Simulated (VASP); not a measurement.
# BaTiO3 (P1) in VASP: a series of runs

The runs below take BaTiO3 through single point, with PBE.

Program: VASP 6.6.1. These are calculated values, not measurements. Logs are shortened: lines on timing, memory, paths and dates and some standing lists are left out, and cuts for length are marked.

## 1. The cell of the first run

The typed cell holds 5 atoms: a = 4.116 Å, b = 3.949 Å, c = 3.947 Å, α = 89.97°, β = 90.54°, γ = 89.05°.

## 2. Single point, PBE (equal xy, yz and zx shear strains of +3 %)

Contents of INCAR:

```
SYSTEM = BaTiO3
  PREC = Accurate
  ENCUT = 520
  EDIFF = 1E-6
  ISMEAR = -1
  SIGMA = 0.05
  LREAL = .FALSE.
  LASPH = .TRUE.
  NELM = 80
  ALGO = Normal
  ISIF = 2
  LWAVE = .FALSE.
  LCHARG = .TRUE.
  GGA = PE
  LELF = .TRUE.
  LVHAR = .TRUE.
  NBANDS = 28
```

Contents of KPOINTS:

```
regular mesh
0
G
  9 9 9
  0 0 0
```

Contents of POSCAR:

```
BaTiO3
1.0
    2.8869224562      1.7097359684      2.3846349549
   -2.7684138588      1.6249059237      2.2998049102
   -0.0142106750     -3.2303439697      2.2687549588
Ba Ti O
1 1 3
Direct
    0.0000000000      0.0000000000      0.0000000000
    0.5140000000      0.5140000000      0.5140000000
    0.4916000000      0.4916000000      0.9815000000
    0.4916000000      0.9815000000      0.4916000000
    0.9815000000      0.4916000000      0.4916000000
```

Potentials or basis: VASP PAW PBE potentials, release 64 (Ba_sv, Ti_sv, O).

The run is started by

```bash
cat potpaw_PBE.64/Ba_sv/POTCAR potpaw_PBE.64/Ti_sv/POTCAR potpaw_PBE.64/O/POTCAR > POTCAR
mpirun -np 1 vasp_std > vasp.out
```

OUTCAR:

```text
SYSTEM = BaTiO3
   PREC = Accurate
   ENCUT = 520
   EDIFF = 1E-6
   ISMEAR = -1
   LREAL = .FALSE.
   LASPH = .TRUE.
   NELM = 80
   ISIF = 2
   GGA = PE

 ion  position               nearest neighbor table
   1  0.000  0.000  0.000-   5 2.75   4 2.79   5 2.79   5 2.79   3 2.83   3 2.83   3 2.83   5 2.84
                             4 2.86   4 2.87   4 2.89   3 2.92   2 3.38   2 3.40   2 3.43   2 3.46
   2  0.514  0.514  0.514-   4 1.85   3 1.85   5 1.93   3 2.11   4 2.11   5 2.20   1 3.38   1 3.40
                             1 3.43   1 3.46   1 3.47   1 3.49   1 3.53   1 3.57
   3  0.492  0.492  0.981-   2 1.85   2 2.11   1 2.83   1 2.83   1 2.83   1 2.92
   4  0.492  0.981  0.492-   2 1.85   2 2.11   1 2.79   1 2.86   1 2.87   1 2.89
   5  0.981  0.492  0.492-   2 1.93   2 2.20   1 2.75   1 2.79   1 2.79   1 2.84

  LATTYP: Found a triclinic cell.
 ALAT       =     5.6566086226
 B/A-ratio  =     0.6980976706
 C/A-ratio  =     0.6978522068
 COS(alpha) =     0.0005151234
 COS(beta)  =     0.0072522452
 COS(gamma) =     0.6860030786

  Lattice vectors:

 A1 = (   5.6553363150,   0.0848300447,   0.0848300447)
 A2 = (   2.7684138588,  -1.6249059237,  -2.2998049102)
 A3 = (   0.0142106750,   3.2303439697,  -2.2687549588)

Analysis of symmetry for initial positions (statically):
=====================================================================
 Subroutine PRICEL returns:
 Original cell was already a primitive cell.

 Routine SETGRP: Setting up the symmetry group for a
 triclinic supercell.

 Subroutine GETGRP returns: Found  1 space group operations
 (whereof  1 operations were pure point group operations)
 out of a pool of  2 trial point group operations.

The static configuration has the point symmetry C_1 .

Analysis of symmetry for dynamics (positions and initial velocities):
=====================================================================
 Subroutine PRICEL returns:
 Original cell was already a primitive cell.

 Routine SETGRP: Setting up the symmetry group for a
 triclinic supercell.

 Subroutine GETGRP returns: Found  1 space group operations
 (whereof  1 operations were pure point group operations)
 out of a pool of  2 trial point group operations.

The dynamic configuration has the point symmetry C_1 .

 Subroutine INISYM returns: Found  1 space group operations
 (whereof  1 operations are pure point group operations),
 and found     1 'primitive' translations

----------------------------------------------------------------------------------------

                                     Primitive cell

  volume of cell :      64.1535

  direct lattice vectors                    reciprocal lattice vectors
     2.886922456  1.709735968  2.384634955     0.173266849  0.097394081  0.139758867
    -2.768413859  1.624905924  2.299804910    -0.180538297  0.102622729  0.144987514
    -0.014210675 -3.230343970  2.268754959     0.000892418 -0.206395840  0.146901332

  length of vectors
     4.116309296  3.948865303  3.947476810     0.242980552  0.253272344  0.253337799

  position of ions in fractional coordinates (direct lattice)
     0.000000000  0.000000000  0.000000000
     0.514000000  0.514000000  0.514000000
     0.491600000  0.491600000  0.981500000
     0.491600000  0.981500000  0.491600000
     0.981500000  0.491600000  0.491600000

  ion indices of the primitive-cell ions
   primitive index   ion index
                 1           1
                 2           2
                 3           3
                 4           4
                 5           5

----------------------------------------------------------------------------------------

 KPOINTS: regular mesh

Automatic generation of k-mesh.
 Grid dimensions read from file:
 generate k-points for:    9    9    9

 Generating k-lattice:

  Cartesian coordinates                     Fractional coordinates (reciprocal lattice)
     0.019251872  0.010821565  0.015528763     0.111111111  0.000000000  0.000000000
    -0.020059811  0.011402525  0.016109724     0.000000000  0.111111111 -0.000000000
     0.000099158 -0.022932871  0.016322370     0.000000000 -0.000000000  0.111111111

  Length of vectors
     0.026997839  0.028141372  0.028148644

  Shift w.r.t. Gamma in fractional coordinates (k-lattice)
     0.000000000  0.000000000  0.000000000

 Subroutine IBZKPT returns following result:
 ===========================================

 Found    365 irreducible k-points:

 Following reciprocal coordinates:
            Coordinates               Weight
  0.000000  0.000000  0.000000      1.000000
  0.111111 -0.000000 -0.000000      2.000000
  0.222222  0.000000 -0.000000      2.000000
  0.333333  0.000000 -0.000000      2.000000
  0.444444  0.000000 -0.000000      2.000000
 -0.000000  0.111111 -0.000000      2.000000
[... 16 lines left out ...]
 -0.111111  0.222222  0.000000      2.000000
 -0.000000  0.333333  0.000000      2.000000
 [... further k-points ...]
   k-points           NKPTS =    365   k-points in BZ     NKDIM =    365   number of bands    NBANDS=     28
   number of dos      NEDOS =    301   number of ions     NIONS =      5
   total plane-waves  NPLWV =  28800
   dimension x,y,z NGX =    32 NGY =   30 NGZ =   30
   dimension x,y,z NGXF=    64 NGYF=   60 NGZF=   60
   ions per type =               1   1   3
   NGX,Y,Z   is equivalent  to a cutoff of  12.92, 12.63, 12.63 a.u.
   NGXF,Y,Z  is equivalent  to a cutoff of  25.85, 25.26, 25.27 a.u.
 SYSTEM =  BaTiO3
   PREC   = accura    normal or accurate (medium, high low for compatibility)
   ISTART =      0    job   : 0-new  1-cont  2-samecut
   ICHARG =      2    charge: 1-file 2-atom 10-const
   ISPIN  =      1    spin polarized calculation?
   LNONCOLLINEAR =      F non collinear calculations
   LSORBIT =      F    spin-orbit coupling
   LASPH  =      T    aspherical Exc in radial PAW
   ENCUT  =  520.0 eV  38.22 Ry    6.18 a.u.   7.65  7.34  7.34*2*pi/ulx,y,z
   NELM   =     80;   NELMIN=  2; NELMDL= -5     # of ELM steps
   EDIFF  = 0.1E-05   stopping-criterion for ELM
   LREAL  =      F    real-space projection
   EDIFFG = 0.1E-04   stopping-criterion for IOM
   NSW    =      0    number of steps for IOM
   IBRION =     -1    ionic relax: 0-MD 1-quasi-New 2-CG
   NFREE  =      0    steps in history (QN), initial steepest desc. (CG)
   ISIF   =      2    stress and relaxation
   ISYM   =      2    0-nonsym 1-usesym 2-fastsym
   POTIM  = 0.5000    time-step for ionic-motion
   TEBEG  =    0.0;   TEEND  =   0.0 temperature during run
   PSTRESS=    0.0 pullay stress
   NELECT =      40.0000    total number of electrons
   NUPDOWN=      -1.0000    fix difference up-down
   EMIN   =  10.00;   EMAX   =-10.00  energy-range for DOS
   EFERMI =   0.00;   METHOD = LEGACY
   ISMEAR =    -1;   SIGMA  =   0.05  broadening in eV -4-tet -1-fermi 0-gaus
   EFERMI_NEDOS =   21; number of points for ismear=-14 and -15
   IALGO  =     38    algorithm
   IMIX   =      4    mixing-type and parameters
     AMIX     =   0.40;   BMIX     =  1.00
     AMIX_MAG =   1.60;   BMIX_MAG =  1.00
  volume/ion in A,a.u.               =      12.83        86.59
  Fermi-wavevector in a.u.,A,eV,Ry     =   1.398582  2.642937 26.613440  1.956033
  Thomas-Fermi vector in A             =   2.521726
   LORBIT       =      0    0 simple, 1 ext, 2 COOP (PROOUT), +10 PAW based schemes
   GGA     = PE    functional components
   LHFCALC =     F    Hartree Fock is set to
   AEXX    =    0.0000 exact exchange contribution
   IVDW    =     0    specifies the selected vdW correction
   LEPSILON=     F    determine dielectric tensor
   LRPA    =     F    only Hartree local field effects (RPA)
 non-spin polarized calculation
  energy-cutoff  :      520.00
  volume of cell :       64.15
 maximum number of plane-waves:      1752
   NGX = 15   NGY = 15   NGZ = 15

 number of electron      39.9999998 magnetization

 Free energy of the ion-electron system (eV)
  ---------------------------------------------------
  ext. energy  EPLUGINS =         0.00000000
  ---------------------------------------------------
  free energy    TOTEN  =       -39.93326262 eV

  energy without entropy =      -39.93326262  energy(sigma->0) =      -39.93326262

 E-fermi :   4.9527     XC(G=0): -11.2379

 val. band max:        3.7767170091   @ k =   0.4444  -0.4444   0.4444
 cond. band min:       6.1011159953   @ k =   0.0000   0.0000   0.0000
 fundamental gap:      2.3243989862
 Fermi energy:         4.9527498517

 k-point     1 :       0.0000    0.0000    0.0000
  band No.  band energies     occupation
      1     -52.5159      2.00000
      2     -28.7869      2.00000
      3     -28.7819      2.00000
      4     -28.7526      2.00000
      5     -21.0327      2.00000
      6     -13.0957      2.00000
[... 20 lines left out ...]
     27       9.0645      0.00000
     28      11.1643      0.00000

 k-point     2 :       0.1111   -0.0000   -0.0000
  band No.  band energies     occupation
      1     -52.5158      2.00000
      2     -28.7870      2.00000
      3     -28.7817      2.00000
      4     -28.7568      2.00000
      5     -21.0214      2.00000
      6     -13.1220      2.00000
[... 20 lines left out ...]
     27       9.2768      0.00000
     28      11.4300      0.00000

 k-point     3 :       0.2222    0.0000   -0.0000
  band No.  band energies     occupation
      1     -52.5156      2.00000
      2     -28.7877      2.00000
      3     -28.7814      2.00000
      4     -28.7669      2.00000
      5     -20.9926      2.00000
      6     -13.2007      2.00000
[... 20 lines left out ...]
     27       9.8474      0.00000
     28      12.1831      0.00000

 k-point     4 :       0.3333    0.0000   -0.0000
  band No.  band energies     occupation
      1     -52.5154      2.00000
      2     -28.7909      2.00000
      3     -28.7812      2.00000
      4     -28.7757      2.00000
      5     -20.9593      2.00000
      6     -13.3038      2.00000
[... 578 lines left out ...]
     27      10.7495      0.00000
     28      12.2423      0.00000

 k-point    23 :      -0.1111    0.2222    0.0000
  band No.  band energies     occupation
      1     -52.5153      2.00000
      2     -28.8118      2.00000
      3     -28.7816      2.00000
      4     -28.7562      2.00000
      5     -20.9695      2.00000
      6     -13.1007      2.00000
[... 20 lines left out ...]
     27      10.1666      0.00000
     28      12.1829      0.00000

 k-point    24 :      -0.0000    0.3333    0.0000
  band No.  band energies     occupation
      1     -52.5149      2.00000
      2     -28.8330      2.00000
      3     -28.7809      2.00000
      4     -28.7513      2.00000
      5     -20.9355      2.00000
      6     -13.1754      2.00000
[... 20 lines left out ...]
     27      10.7596      0.00000
     28      12.0549      0.00000

 [... further k-points ...]

------------------------ aborting loop because EDIFF is reached ----------------------------------------

  FORCE on cell =-STRESS in cart. coord.  units (eV):
  Direction    XX          YY          ZZ          XY          YZ          ZX
  --------------------------------------------------------------------------------------
  -------------------------------------------------------------------------------------
  Total        3.0979759      2.9021983      2.8532085     -1.2666037     -1.2202570     -1.1272817
  in kB       77.3692325     72.4798584     71.2563802    -31.6323178    -30.4748485    -28.1528730
  external PRESSURE =      73.7018237 kB  Pullay stress =       0.0000000 kB

 VOLUME and BASIS-vectors are now :
 -----------------------------------------------------------------------------
  energy-cutoff  :      520.00
  volume of cell :       64.15
      direct lattice vectors                 reciprocal lattice vectors
     2.886922456  1.709735968  2.384634955     0.173266849  0.097394081  0.139758867
    -2.768413859  1.624905924  2.299804910    -0.180538297  0.102622729  0.144987514
    -0.014210675 -3.230343970  2.268754959     0.000892418 -0.206395840  0.146901332

 POSITION                                       TOTAL-FORCE (eV/Angst)
 -----------------------------------------------------------------------------------
      0.00000      0.00000      0.00000         0.028386      0.013431      0.074041
      0.05361      0.05361      3.57394         0.390942      0.259462     -0.164956
      0.04431     -1.53127      4.52965         0.037021     -0.410933      0.095702
     -1.30497      0.84731      4.54487        -0.362379      0.225214      0.108630
      1.46558      0.88887      4.58642        -0.093969     -0.087173     -0.113415
 -----------------------------------------------------------------------------------
    total drift:                                0.000530      0.000317      0.000241

  FREE ENERGIE OF THE ION-ELECTRON SYSTEM (eV)
  ---------------------------------------------------
  free  energy   TOTEN  =       -39.9332626175 eV

  energy  without entropy=      -39.9332626174  energy(sigma->0) =      -39.93326262
```

It took 4.2 min on 1 thread of AMD EPYC 9R45 (Zen 5), shared host; peak memory 0.64 GiB.

What came out:

```yaml
Free_energy: -39.9333 eV
Pressure: 7.4 GPa
Largest_force: 0.497 eV/Å
Band_gap_on_the_k_mesh: 2.32 eV (least direct gap 2.66 eV)
```

Forces in eV/Å, atoms in the order of the input:
```
Ba   0.028  0.013  0.074
Ti   0.391  0.259 -0.165
O    0.037 -0.411  0.096
O   -0.362  0.225  0.109
O   -0.094 -0.087 -0.113
```

Stress tensor (GPa, compression positive):
```
 7.74 -3.16 -2.82
-3.16  7.25 -3.05
-2.82 -3.05  7.13
```

Caveat: the cell differs from its parent crystal (equal xy, yz and zx shear strains of +3 %); the cell stands under pressure; spin-orbit coupling is left out, which moves the levels of the heavy elements. A k mesh can miss the band edges.

## 3. Single point, PBE (equal xy, yz and zx shear strains of -2 %)

Contents of INCAR:

```
PREC = Accurate
ENCUT = 520
EDIFF = 1E-6
ISMEAR = -1
SIGMA = 0.05
LREAL = False
LASPH = True
NELM = 100
ALGO = Normal
ISIF = 2
LWAVE = False
LCHARG = False
GGA = PE
NBANDS = 28
```

Contents of KPOINTS:

```
regular mesh
0
Gamma
  9 9 9
```

POSCAR, as its differences from that of step 2:

```diff
@@ -2,5 +2,5 @@
 1.0
-    2.8869224562      1.7097359684      2.3846349549
-   -2.7684138588      1.6249059237      2.2998049102
-   -0.0142106750     -3.2303439697      2.2687549588
+    2.7881652917      1.5811009742      2.2731293767
+   -2.8671710233      1.6376543374      2.3296827399
+    0.0094737834     -3.2882872599      2.3503827074
 Ba Ti O
```

Potentials or basis: VASP PAW PBE potentials, release 64 (Ba_sv, Ti_sv, O).

The run is started by

```bash
cat potpaw_PBE.64/Ba_sv/POTCAR potpaw_PBE.64/Ti_sv/POTCAR potpaw_PBE.64/O/POTCAR > POTCAR
mpirun -np 1 vasp_std > vasp.out
```

It took 4.4 min on 1 thread of AMD EPYC 9R45 (Zen 5), shared host; peak memory 0.64 GiB.

It converged, with:

| Quantity | Value |
| --- | --- |
| Free energy | -39.9628 eV |
| Pressure | 7.1 GPa |
| Largest force | 0.508 eV/Å |
| Band gap on the k mesh | 2.34 eV (least direct gap 2.67 eV) |

Forces in eV/Å, atoms in the order of the input:
```
Ba  -0.015 -0.009  0.075
Ti  -0.299 -0.192 -0.149
O   -0.027 -0.093 -0.025
O   -0.078  0.035 -0.029
O    0.418  0.259  0.128
```

Stress tensor (GPa, compression positive):
```
7.08 2.28 2.06
2.28 7.30 2.18
2.06 2.18 6.84
```

Levels at points of the mesh, in eV from the valence-band top:
| k point | band 18 | band 19 | band 20 | band 21 | band 22 | band 23 |
| --- | --- | --- | --- | --- | --- | --- |
| (0.00, 0.00, 0.00) | -0.49 | -0.39 | -0.33 | 2.34 | 2.40 | 2.52 |

Caveat: the cell differs from its parent crystal (equal xy, yz and zx shear strains of -2 %); the cell stands under pressure; spin-orbit coupling is left out, which moves the levels of the heavy elements.

## 4. Single point, PBE (equal xy, yz and zx shear strains of +1 %)

Contents of INCAR:

```
SYSTEM = BaTiO3
PREC = Accurate
ENCUT = 520
EDIFF = 1E-6
ISMEAR = -1
SIGMA = 0.05
LREAL = .FALSE.
LASPH = .TRUE.
NELM = 100
ALGO = Normal
ISIF = 2
LWAVE = .FALSE.
LCHARG = .FALSE.
GGA = PE
NBANDS = 28
```

Contents of KPOINTS:

```
Automatic mesh
0
G
  9 9 9
  0 0 0
```

POSCAR, as its differences from that of step 3:

```diff
@@ -2,5 +2,5 @@
 1.0
-    2.7881652917      1.5811009742      2.2731293767
-   -2.8671710233      1.6376543374      2.3296827399
-    0.0094737834     -3.2882872599      2.3503827074
+    2.8474195904      1.6582819707      2.3400327236
+   -2.8079167246      1.6300052892      2.3117560421
+   -0.0047368917     -3.2535212858      2.3014060583
 Ba Ti O
```

The run is started by

```bash
cat potpaw_PBE.64/Ba_sv/POTCAR potpaw_PBE.64/Ti_sv/POTCAR potpaw_PBE.64/O/POTCAR > POTCAR
mpirun -np 1 vasp_std > vasp.out
```

Wall time 4.3 min (1 thread of AMD EPYC 9R45 (Zen 5), shared host); peak memory 0.64 GiB.

It converged, with:

```
Free energy            : -39.9832 eV
Pressure               : 6.9 GPa
Largest force          : 0.284 eV/Å
Band gap on the k mesh : 2.37 eV (least direct gap 2.71 eV)
```

Forces on the atoms (eV/Å):
```
Ba   0.009  0.004  0.075
Ti   0.137  0.090 -0.140
O    0.013 -0.275  0.044
O   -0.240  0.144  0.048
O    0.082  0.037 -0.028
```

Stress tensor (GPa, compression positive):
```
 7.07 -1.08 -0.97
-1.08  6.91 -1.04
-0.97 -1.04  6.65
```

Levels at points of the mesh, in eV from the valence-band top:
| k point | band 18 | band 19 | band 20 | band 21 | band 22 | band 23 |
| --- | --- | --- | --- | --- | --- | --- |
| (0.00, 0.00, 0.00) | -0.48 | -0.37 | -0.34 | 2.37 | 2.39 | 2.52 |

Caveat: the cell differs from its parent crystal (equal xy, yz and zx shear strains of +1 %); the cell stands under pressure; spin-orbit coupling is left out, which moves the levels of the heavy elements. A k mesh can miss the band edges.

## 5. Overview

```tsv
cell	gap on the mesh (eV)	pressure (GPa)	largest force (eV/Å)
a = 4.116, b = 3.949, c = 3.947 Å, angles 90.0, 90.5, 89.0°, 5 atoms	2.32	7.4	0.50
a = 3.929, b = 4.041, c = 4.042 Å, angles 89.8, 89.4, 90.4°, 5 atoms	2.34	7.1	0.51
a = 4.041, b = 3.986, c = 3.985 Å, angles 89.9, 90.1, 89.6°, 5 atoms	2.37	6.9	0.28
```

Alike in all rows: task single point; level PBE; potentials or basis VASP PAW PBE potentials, release 64 (Ba_sv, Ti_sv, O); no spin polarisation; k mesh 9 × 9 × 9; cutoff (eV) 520; smearing fermi-dirac 0.05 eV.

Caveats: the cell stands under pressure; spin-orbit coupling is left out, which moves the levels of the heavy elements.

Total energies depend on the potentials used, so only differences within one code and one set of settings carry meaning.
